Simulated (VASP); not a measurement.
# Ca9Mg7O16 (P1) in VASP: further runs

The runs below take Ca9Mg7O16 through relaxation of volume and atoms at fixed shape, single point, with PBEsol, HSE06.

Everything below comes from runs of VASP 6.6.1. Logs are shortened: lines on timing, memory, paths and dates and some standing lists are left out, and cuts for length are marked.

## Step 1: The cell of the first run

The typed cell holds 64 atoms: a = 9.048 Å, b = 9.048 Å, c = 9.048 Å, α = 90.00°, β = 90.00°, γ = 90.00°.

## Step 2: Relaxation of volume and atoms at fixed shape, PBEsol

Contents of INCAR:

```
SYSTEM = Ca9Mg7O16
PREC = Accurate
ENCUT = 600
EDIFF = 1E-7
ISMEAR = -1
SIGMA = 0.05
LREAL = Auto
LASPH = .True.
NELM = 80
ALGO = Normal
ISIF = 8
LWAVE = .False.
LCHARG = .False.
GGA = PS
IBRION = 2
NSW = 100
EDIFFG = -0.03
ISYM = 0
LUSENCCL = .False.
```

Contents of KPOINTS:

```
Automatic mesh
0
Gamma
  1 1 1
  0.25 0.25 0.25
```

Contents of POSCAR:

```
Ca9Mg7O16
1.0
    9.0483870000      0.0000000000      0.0000000000
    0.0000000000      9.0483870000      0.0000000000
    0.0000000000      0.0000000000      9.0483870000
O Mg Ca
32 14 18
Direct
    0.2492400000      0.9950190000      0.9968080000
    0.2486680000      0.9980140000      0.5014930000
    0.2509060000      0.4990750000      0.0005970000
    0.2484110000      0.4997590000      0.5015770000
    0.7507180000      0.9974240000      0.0037070000
    0.7517480000      0.0012900000      0.5003310000
    0.7492710000      0.5010440000      0.9971980000
    0.7510910000      0.4953310000      0.4991940000
    0.9977010000      0.2470450000      0.0007060000
    0.9998880000      0.2498050000      0.5005800000
    0.0013930000      0.7467140000      0.9965690000
    0.9985720000      0.7503530000      0.5016500000
    0.5018920000      0.2534080000      0.9994570000
    0.4946670000      0.2515410000      0.4943970000
    0.5015250000      0.7493210000      0.0014470000
    0.4981570000      0.7440590000      0.5004960000
    0.0010010000      0.0004570000      0.2490760000
    0.9981310000      0.9983470000      0.7527130000
    0.9974940000      0.5046600000      0.2487930000
    0.0005540000      0.5028900000      0.7509230000
    0.4987190000      0.0001950000      0.2480070000
    0.5046560000      0.9986650000      0.7504240000
    0.4971810000      0.4998710000      0.2506810000
    0.4999690000      0.5002610000      0.7460090000
    0.2472920000      0.2520740000      0.2481650000
    0.2518200000      0.2511720000      0.7529190000
    0.2513530000      0.7498490000      0.2483930000
    0.2492560000      0.7460060000      0.7554560000
    0.7482410000      0.2468570000      0.2514360000
    0.7478240000      0.2488440000      0.7508550000
    0.7500170000      0.7490800000      0.2531230000
    0.7485390000      0.7519440000      0.7466120000
    0.0018470000      0.0019670000      0.9971190000
    0.5006610000      0.0025210000      0.0030620000
    0.5003040000      0.5008540000      0.0011140000
    0.2483160000      0.2515720000      0.4997290000
    0.2445460000      0.7492770000      0.5000300000
    0.7494270000      0.2472970000      0.5019990000
    0.2470850000      0.9970630000      0.2503010000
    0.2498530000      0.4983100000      0.2505390000
    0.7490720000      0.9993030000      0.2508140000
    0.7436750000      0.4985430000      0.2508140000
    0.9956480000      0.2504050000      0.7497280000
    0.9970590000      0.7466390000      0.7455080000
    0.4959520000      0.2480110000      0.7493020000
    0.5004940000      0.7538160000      0.7495460000
    0.0008250000      0.9989060000      0.5009470000
    0.0012330000      0.5009770000      0.0024930000
    0.9999720000      0.5011900000      0.4980420000
    0.5008900000      0.9983140000      0.5015330000
    0.5015850000      0.4992290000      0.4985970000
    0.2478470000      0.2499100000      0.9998660000
    0.2495480000      0.7504480000      0.0036110000
    0.7513490000      0.2484000000      0.9956240000
    0.7495350000      0.7502490000      0.0012150000
    0.7522870000      0.7512500000      0.5004650000
    0.2487590000      0.0005410000      0.7524000000
    0.2509430000      0.5012950000      0.7477080000
    0.7507740000      0.0015680000      0.7455450000
    0.7463210000      0.5026950000      0.7482280000
    0.9998810000      0.2492390000      0.2522530000
    0.9952920000      0.7489180000      0.2497410000
    0.4974810000      0.2505350000      0.2488800000
    0.5035310000      0.7504670000      0.2520950000
```

Potentials or basis: VASP PAW PBE potentials, release 64 (O, Mg, Ca_sv).

Command:

```sh
cat potpaw_PBE.64/O/POTCAR potpaw_PBE.64/Mg/POTCAR potpaw_PBE.64/Ca_sv/POTCAR > POTCAR
mpirun -np 1 vasp_std > vasp.out
```

OUTCAR:

```text
SYSTEM = Ca9Mg7O16
   PREC = Accurate
   ENCUT = 600
   EDIFF = 1E-7
   ISMEAR = -1
   LREAL = Auto
   LASPH = .True.
   NELM = 80
   ISIF = 8
   GGA = PS
   IBRION = 2
   NSW = 100
   EDIFFG = -0.03
   ISYM = 0

 ion  position               nearest neighbor table
   1  0.249  0.995  0.997-  57 2.21  53 2.21  33 2.24  34 2.28  39 2.29  52 2.31
   2  0.249  0.998  0.501-  47 2.24  37 2.25  57 2.27  39 2.27  50 2.28  36 2.29
   3  0.251  0.499  0.001-  52 2.25  35 2.26  48 2.26  40 2.26  53 2.27  58 2.29
   4  0.248  0.500  0.502-  58 2.23  36 2.25  49 2.25  37 2.26  40 2.27  51 2.29
   5  0.751  0.997  0.004-  41 2.24  55 2.24  34 2.26  54 2.27  33 2.27  59 2.34
   6  0.752  0.001  0.500-  59 2.22  38 2.23  47 2.25  41 2.26  56 2.26  50 2.27
[... 40 lines left out ...]
  40  0.250  0.498  0.251-  25 2.23  23 2.24   3 2.26   4 2.27  27 2.28  19 2.28  63 3.17  36 3.17
                            48 3.18  49 3.18  61 3.19  52 3.19  53 3.19  51 3.20  35 3.20  37 3.20
  41  0.749  0.999  0.251-   5 2.24  29 2.24   6 2.26  31 2.26  21 2.27  17 2.28  64 3.16  34 3.17
                            62 3.18  56 3.18  55 3.19  50 3.19  38 3.19  61 3.20  47 3.21  63 3.22
  42  0.744  0.499  0.251-  23 2.23   8 2.25  31 2.27  29 2.28   7 2.30  19 2.30  51 3.13  64 3.15
                            35 3.16  63 3.16  55 3.21  62 3.21  38 3.22  56 3.22  49 3.22  54 3.23
  43  0.996  0.250  0.750-  30 2.24  10 2.25   9 2.27  18 2.28  20 2.29  26 2.32  54 3.14  59 3.16
                            38 3.16  33 3.17  47 3.20  60 3.21  52 3.21  49 3.22  36 3.22  57 3.22
  44  0.997  0.747  0.746-  20 2.21  12 2.21  32 2.25  11 2.27  18 2.28  28 2.28  56 3.13  49 3.15
                            37 3.15  60 3.17  47 3.18  58 3.19  59 3.21  48 3.22  55 3.22  57 3.24
  45  0.496  0.248  0.749-  26 2.21  22 2.26  13 2.26  30 2.28  24 2.28  14 2.31  57 3.17  36 3.18
                            50 3.18  58 3.19  52 3.19  34 3.20  38 3.20  59 3.21  54 3.21  51 3.21
  46  0.500  0.754  0.750-  22 2.22  32 2.24  16 2.26  28 2.28  15 2.28  24 2.29  50 3.15  60 3.18
                            59 3.19  57 3.19  55 3.20  56 3.20  58 3.21  34 3.21  35 3.23  53 3.23
  47  0.001  0.999  0.501-   2 2.24  12 2.25   6 2.25  10 2.27  18 2.28  17 2.28  37 3.16  59 3.17
                            56 3.17  44 3.18  39 3.18  38 3.20  36 3.20  43 3.20  41 3.21
  48  0.001  0.501  0.002-  11 2.22  19 2.23   3 2.26  20 2.28   7 2.28   9 2.30  62 3.17  40 3.18
                            44 3.22  43 3.22  42 3.24
  49  1.000  0.501  0.498-   4 2.25   8 2.25  12 2.25  19 2.26  10 2.27  20 2.29  37 3.15  44 3.15
                            62 3.17  40 3.18  36 3.19  43 3.22  42 3.22  38 3.23
  50  0.501  0.998  0.502-  22 2.25   6 2.27   2 2.28  14 2.29  21 2.29  16 2.30  46 3.15  59 3.16
                            45 3.18  38 3.18  41 3.19  39 3.23  37 3.23  36 3.24
  51  0.502  0.499  0.499-  16 2.22  24 2.24  14 2.24  23 2.24   8 2.26   4 2.29  42 3.13  60 3.16
                            40 3.20  38 3.20  36 3.21  45 3.21  46 3.23  37 3.24
  52  0.248  0.250  1.000-  26 2.23  25 2.25   3 2.25   9 2.26  13 2.30   1 2.31  33 3.16  45 3.19
                            40 3.19  34 3.20  43 3.21  39 3.22  35 3.22
  53  0.250  0.750  0.004-   1 2.21  27 2.21  28 2.25  11 2.25   3 2.27  15 2.28  39 3.16  40 3.19
                            33 3.19  35 3.20  34 3.22  46 3.23  44 3.27
  54  0.751  0.248  0.996-  30 2.21   9 2.23  13 2.26   5 2.27   7 2.29  29 2.31  43 3.14  34 3.18
                            33 3.18  45 3.21  35 3.22  41 3.23  42 3.23
  55  0.750  0.750  0.001-   5 2.24  15 2.24   7 2.26  31 2.28  11 2.28  32 2.30  62 3.16  35 3.19
                            41 3.19  46 3.20  34 3.21  42 3.21  44 3.22  33 3.23
  56  0.752  0.751  0.500-  32 2.23  12 2.23  31 2.24   6 2.26  16 2.30   8 2.32  44 3.13  62 3.16
                            59 3.17  47 3.17  41 3.18  46 3.20  42 3.22
  57  0.249  0.001  0.752-   1 2.21  18 2.27  26 2.27   2 2.27  28 2.30  22 2.32  33 3.15  45 3.17
[... 31 lines left out ...]
   IALGO  =     38    algorithm
   IMIX   =      4    mixing-type and parameters
     AMIX     =   0.40;   BMIX     =  1.00
     AMIX_MAG =   1.60;   BMIX_MAG =  1.00
  volume/ion in A,a.u.               =      11.58        78.11
  Fermi-wavevector in a.u.,A,eV,Ry     =   1.333082  2.519160 24.179032  1.777109
  Thomas-Fermi vector in A             =   2.461968
   LORBIT       =      0    0 simple, 1 ext, 2 COOP (PROOUT), +10 PAW based schemes
   GGA     = PS    functional components
   LHFCALC =     F    Hartree Fock is set to
   AEXX    =    0.0000 exact exchange contribution
   IVDW    =     0    specifies the selected vdW correction
   LEPSILON=     F    determine dielectric tensor
   LRPA    =     F    only Hartree local field effects (RPA)
 conjugate gradient relaxation of ions
 non-spin polarized calculation
  energy-cutoff  :      600.00
  volume of cell :      740.82
 maximum number of plane-waves:     24717
   NGX = 37   NGY = 37   NGZ = 37

--------------------------------------- Ionic step        1  -------------------------------------------

 number of electron     399.9999992 magnetization

 Free energy of the ion-electron system (eV)
  ---------------------------------------------------
  ext. energy  EPLUGINS =         0.00000000
  ---------------------------------------------------
  free energy    TOTEN  =      -406.79149886 eV

  energy without entropy =     -406.79149886  energy(sigma->0) =     -406.79149886

------------------------ aborting loop because EDIFF is reached ----------------------------------------

  FORCE on cell =-STRESS in cart. coord.  units (eV):
  Direction    XX          YY          ZZ          XY          YZ          ZX
  --------------------------------------------------------------------------------------
  -------------------------------------------------------------------------------------
  Total       24.4113502     24.1855512     21.6168946      0.1226402      0.2637070     -0.0675935
  in kB       52.7945245     52.3061880     46.7509441      0.2652344      0.5703202     -0.1461847
  external PRESSURE =      50.6172188 kB  Pullay stress =       0.0000000 kB
[... 275 lines left out ...]
  FREE ENERGIE OF THE ION-ELECTRON SYSTEM (eV)
  ---------------------------------------------------
  free  energy   TOTEN  =      -409.0841633466 eV

  energy  without entropy=     -409.0841633465  energy(sigma->0) =     -409.08416335

[... ionic steps 4 to 9 ...]

--------------------------------------- Ionic step       10  -------------------------------------------

 number of electron     400.0000019 magnetization

------------------------ aborting loop because EDIFF is reached ----------------------------------------
[... 191 lines left out ...]
--------------------------------------- Ionic step       12  -------------------------------------------

 number of electron     400.0000021 magnetization

 Free energy of the ion-electron system (eV)
  ---------------------------------------------------
  ext. energy  EPLUGINS =         0.00000000
  ---------------------------------------------------
  free energy    TOTEN  =      -410.23202888 eV

  energy without entropy =     -410.23202888  energy(sigma->0) =     -410.23202888

 E-fermi :   3.7019     XC(G=0): -10.9671

 val. band max:        2.3504696808   @ k =   0.2500  -0.2500   0.2500
 cond. band min:       7.3929501224   @ k =  -0.2500   0.2500   0.2500
 fundamental gap:      5.0424804416
 Fermi energy:         3.7018684738

 k-point     1 :       0.2500    0.2500    0.2500
  band No.  band energies     occupation
      1     -34.5562      2.00000
      2     -34.5477      2.00000
      3     -34.4179      2.00000
      4     -34.4020      2.00000
      5     -34.4005      2.00000
      6     -34.3976      2.00000
[... 849 lines left out ...]
    211       8.5499      0.00000
    212       8.6168      0.00000
 [bands above 212 left out]

------------------------ aborting loop because EDIFF is reached ----------------------------------------

  FORCE on cell =-STRESS in cart. coord.  units (eV):
  Direction    XX          YY          ZZ          XY          YZ          ZX
  --------------------------------------------------------------------------------------
  -------------------------------------------------------------------------------------
  Total        6.3973594      6.3793285    -13.0911617      0.1778971      0.0182924     -0.0499889
  in kB       13.5097004     13.4716235    -27.6454179      0.3756764      0.0386291     -0.1055646
  external PRESSURE =      -0.2213647 kB  Pullay stress =       0.0000000 kB
[... 79 lines left out ...]
  FREE ENERGIE OF THE ION-ELECTRON SYSTEM (eV)
  ---------------------------------------------------
  free  energy   TOTEN  =      -410.2320288793 eV

  energy  without entropy=     -410.2320288793  energy(sigma->0) =     -410.23202888

 reached required accuracy - stopping structural energy minimisation
```

It took 52 min on 1 × NVIDIA H100 80GB with 1 thread of AMD EPYC 7R13 (Zen 3), shared host; peak memory 1.9 GiB.

What came out:

| Item | Value |
| --- | --- |
| Free energy | -410.2320 eV |
| Relaxed volume | 11.85 Å³/atom |
| Relaxed cell | a = 9.121 Å, b = 9.121 Å, c = 9.121 Å, α = 90.00°, β = 90.00°, γ = 90.00° |
| Space group after relaxing (to 0.1 Å) | C222_1 (No. 20) |
| Energy gained by relaxing | 53.8 meV/atom |
| Ionic steps | 12 |
| Pressure after relaxing | 0.0 GPa |
| Largest force after relaxing | 0.024 eV/Å |
| Band gap on the k mesh | 5.04 eV |

Forces in eV/Å, atoms in the order of the input:
```
O    0.007 -0.004  0.001
O   -0.003  0.010  0.002
O    0.014  0.003 -0.001
O    0.005 -0.012 -0.004
O   -0.008  0.003 -0.008
O    0.005  0.007  0.001
O   -0.011 -0.008 -0.002
O   -0.006 -0.008  0.003
O   -0.002 -0.018  0.005
O   -0.001  0.001  0.007
O    0.003  0.011  0.007
O    0.018  0.007 -0.010
O   -0.002 -0.003  0.001
O    0.011  0.000 -0.004
O   -0.002  0.007  0.002
O   -0.009 -0.003  0.004
O   -0.002  0.007 -0.001
O   -0.004 -0.003 -0.004
O    0.004  0.003 -0.009
O   -0.002 -0.004  0.014
O   -0.004  0.000 -0.006
O   -0.001  0.007 -0.001
O   -0.001 -0.002 -0.001
O    0.002  0.000  0.002
O   -0.001 -0.013  0.003
O   -0.007 -0.002 -0.008
O   -0.001  0.007  0.017
O   -0.006 -0.005 -0.001
O    0.001  0.010  0.003
O   -0.001 -0.006 -0.005
O    0.005 -0.002  0.010
O   -0.001 -0.005 -0.020
Mg  -0.005  0.001 -0.005
Mg   0.004  0.005  0.005
Mg   0.001 -0.008  0.004
Mg   0.000 -0.007 -0.003
Mg  -0.001  0.001 -0.004
Mg  -0.005 -0.006  0.006
Mg   0.016  0.015 -0.006
Mg   0.007  0.004  0.008
Mg   0.000 -0.001 -0.009
Mg   0.006 -0.005  0.004
Mg   0.005 -0.004 -0.009
Mg   0.007  0.011  0.000
Mg   0.014  0.000  0.005
Mg  -0.011 -0.003  0.006
Ca   0.001  0.007 -0.023
Ca  -0.001 -0.003  0.000
Ca   0.011 -0.002  0.003
Ca  -0.001  0.003  0.000
Ca  -0.002 -0.005  0.013
Ca   0.001  0.003  0.001
Ca  -0.004  0.000  0.007
Ca   0.000 -0.002  0.001
Ca  -0.014  0.001  0.004
Ca  -0.008 -0.004  0.000
Ca  -0.016 -0.009 -0.001
Ca   0.001  0.012  0.011
Ca   0.006  0.012 -0.003
Ca  -0.010 -0.006  0.008
Ca  -0.011 -0.006 -0.017
Ca   0.009  0.007 -0.006
Ca   0.014  0.008 -0.002
Ca  -0.011 -0.008  0.003
```

Step by step:
```csv
step,energy change (eV),largest force (eV/Å),pressure (GPa),volume (Å³)
1,0.0000,1.7106,5.06,740.82
2,-2.2584,0.8013,-3.00,780.73
3,-2.2927,0.6956,-3.90,786.27
4,-3.2258,0.3997,-0.94,764.75
5,-3.3442,0.3133,0.79,754.13
6,-3.4174,0.1226,0.08,758.07
7,-3.4194,0.1198,-0.05,758.81
8,-3.4310,0.0696,-0.03,758.69
9,-3.4337,0.0765,-0.01,758.60
10,-3.4382,0.0387,0.01,758.48
11,-3.4389,0.0474,0.03,758.41
12,-3.4405,0.0240,-0.02,758.69
```

Final structure:
```xyz
64
Lattice="9.1206 0.0000 0.0000 0.0000 9.1206 0.0000 0.0000 0.0000 9.1206" Properties=species:S:1:pos:R:3 pbc="T T T"
O     2.2992    9.1204    0.1529
O     2.2768    0.0200    4.4066
O     2.3706    4.5549    0.1580
O     2.2851    4.5361    4.4176
O     6.8096    0.0093    0.1446
O     6.8320    0.0956    4.4025
O     6.7341    4.5434    0.1462
O     6.8193    4.4556    4.4118
O     9.1167    2.1820    8.9609
O     0.0255    2.2654    4.7035
O     0.0098    6.9374    8.9727
O     0.0923    6.8517    4.7088
O     4.5512    2.2490    8.9667
O     4.5219    2.2748    4.7130
O     4.5438    6.8632    8.9769
O     4.4583    6.8400    4.7174
O     9.1196    9.1198    2.1430
O     9.1181    9.1183    6.9565
O     9.1057    4.5565    2.2549
O     9.1148    4.5645    6.8642
O     4.5542    9.1190    2.1436
O     4.5531    9.1135    6.9776
O     4.5572    4.5549    2.1647
O     4.5510    4.5579    6.9779
O     2.2750    2.2864    2.4174
O     2.2763    2.2760    6.7050
O     2.2771    6.8340    2.4154
O     2.2748    6.8407    6.7255
O     6.8310    2.2739    2.3946
O     6.8374    2.2747    6.7004
O     6.8339    6.8369    2.3052
O     6.8374    6.8385    6.8162
Mg    0.0023    9.1204    9.1191
Mg    4.5505    9.1204    9.1204
Mg    4.5521    4.5554    0.0006
Mg    2.2778    2.2761    4.5603
Mg    2.2779    6.8410    4.5631
Mg    6.8292    2.2747    4.5571
Mg    2.2764    9.1190    2.2811
Mg    2.3098    4.5498    2.3062
Mg    6.8268    0.0345    2.2535
Mg    6.7952    4.5192    2.2784
Mg    9.1205    2.2412    6.8140
Mg    0.0317    6.8714    6.8408
Mg    4.5408    2.2708    6.8397
Mg    4.5213    6.8460    6.8670
Ca    0.0119    0.0132    4.5601
Ca    9.1155    4.5565    9.1203
Ca    0.0096    4.5405    4.5593
Ca    4.5371    0.0135    4.5596
Ca    4.5371    4.5409    4.5626
Ca    2.2905    2.2607    0.0009
Ca    2.2923    6.8543    0.0031
Ca    6.8166    2.2604    9.1144
Ca    6.8200    6.8554    9.1206
Ca    6.8342    6.8395    4.5602
Ca    2.2794    0.0010    6.8406
Ca    2.2885    4.5549    6.8098
Ca    6.8318    0.0112    6.8707
Ca    6.8172    4.5406    6.8387
Ca    9.1178    2.2630    2.3115
Ca    0.0102    6.8534    2.2812
Ca    4.5480    2.2723    2.2790
Ca    4.5414    6.8409    2.2502
```

Levels at points of the mesh, in eV from the valence-band top:
| k point | band 197 | band 198 | band 199 | band 200 | band 201 | band 202 | band 203 | band 204 |
| --- | --- | --- | --- | --- | --- | --- | --- | --- |
| (0.25, 0.25, 0.25) | -0.21 | -0.20 | -0.05 | 0.00 | 5.04 | 5.06 | 5.08 | 5.21 |

Caveat: the PAW data sets were made with another functional, which shifts forces and pressure a little; a shifted mesh leaves out Γ, where band edges can lie. A k mesh can miss the band edges.

[end of part 1 of 2]
